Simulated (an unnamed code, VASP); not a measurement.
**Li in VASP and in the unnamed code**

INCAR

```
PREC = Accurate
ENCUT = 600
EDIFF = 1E-6
ISMEAR = 0
SIGMA = 0.2
LREAL = F
LASPH = T
NELM = 100
ALGO = Fast
ISIF = 3
LWAVE = F
LCHARG = F
GGA = PE
IBRION = 2
NSW = 80
EDIFFG = -0.025
```

The input KPOINTS:

```
regular mesh
0
Gamma
  4 4 4
```

The input POSCAR:

```
Li
1.0
    0.0102800251     -0.0034385894      5.8537631585
   -4.7608793211     -2.8051067958     -1.9580278641
    4.7380975393     -2.7775179427     -1.9412385734
Li
8
Direct
   -0.0110798000     -0.0244807651     -0.0233456518
    0.4969700906      0.5161978686      0.4836169396
    1.0081882694      0.0110838127      0.4974804797
    0.4939846891      0.5337126590      1.0010466564
    0.9759500658      0.4703740929      0.0174722753
    0.5161245069      0.9959105056      0.5064797503
    0.9948694591      0.5166496945      0.5029492610
    0.5249927192     -0.0194478682      1.0143002894
```

Input for the unnamed code:

```yaml
crystal:
  lattice:
    - [0.0102800251, -0.0034385894, 5.8537631585]
    - [-4.7608793211, -2.8051067958, -1.9580278641]
    - [4.7380975393, -2.7775179427, -1.9412385734]
  atoms:
    - { symbol: Li, position: [-0.0110798, -0.0244807651, -0.0233456518] }
    - { symbol: Li, position: [0.4969700906, 0.5161978686, 0.4836169396] }
    - { symbol: Li, position: [1.0081882694, 0.0110838127, 0.4974804797] }
    - { symbol: Li, position: [0.4939846891, 0.533712659, 1.0010466564] }
    - { symbol: Li, position: [0.9759500658, 0.4703740929, 0.0174722753] }
    - { symbol: Li, position: [0.5161245069, 0.9959105056, 0.5064797503] }
    - { symbol: Li, position: [0.9948694591, 0.5166496945, 0.502949261] }
    - { symbol: Li, position: [0.5249927192, -0.0194478682, 1.0143002894] }
basis:
  ecutwfc: 420
kpoints:
  mp_grid: { grid: [4, 4, 4] }
hamiltonian:
  xc: pbe
scf:
  occupations: { method: gaussian, width: 0.2 }
  lower_state_search: "off"
output:
  forces: true
  stress: true
  eigenvalues: true
relax:
  adjacent_minimum: "off"
  f_tol: 0.025
  max_steps: 60
  cell: { stress_tol: 0.25 }
```

Change from the starting cell: cell x8, atoms moved at random (sigma 0.1 Å) and cell strained at random (1.5 %), then relaxed without symmetry.

Alike in both runs: task relaxation of cell and atoms; functional PBE; k mesh 4 × 4 × 4; occupations gaussian, width 0.2 eV; no spin polarisation.

|  | VASP | unnamed code |
| --- | --- | --- |
| version | VASP 6.6.1 | unnamed code |
| potentials or method | VASP PAW PBE potentials, release 64 (Li_sv) | scalar-relativistic, plane waves, PAW |
| plane-wave cutoff (eV) | 600 | 420 |
| valence electrons in the cell | 24 | 24 |

The unnamed code gave:

```
gap on the k mesh at the Fermi level, each at its own relaxed structure (eV)  : none
relaxed volume (Å³/atom)                                                      : 20.24
relaxed length of the cell vector where the two differ most in proportion (Å) : 5.925
```

Task: Which values does VASP return?

Result: gap on the k mesh at the Fermi level, each at its own relaxed structure (eV): none; relaxed volume (Å³/atom): 20.15; relaxed length of the cell vector where the two differ most in proportion (Å): 5.824.

A gap of «none» marks a metal or a gap that the smearing closes.

Noted on VASP's run: the cutoff is under 1.25 times that of the potentials, so the pressure is a little rough.

Cost of the runs:

- unnamed code: 43 s of wall time on 1 thread of an Arm Neoverse V2, started by `dft run input.yaml --threads 1 --pin off --max-ram 2560MiB --backend cpu --events-out ev --progress --plain --runs-dir out`.

Each run was timed once on a host shared with other jobs, which can slow it. The unnamed code's time covers its whole relaxation, of 5 steps. The unnamed code was a development build.
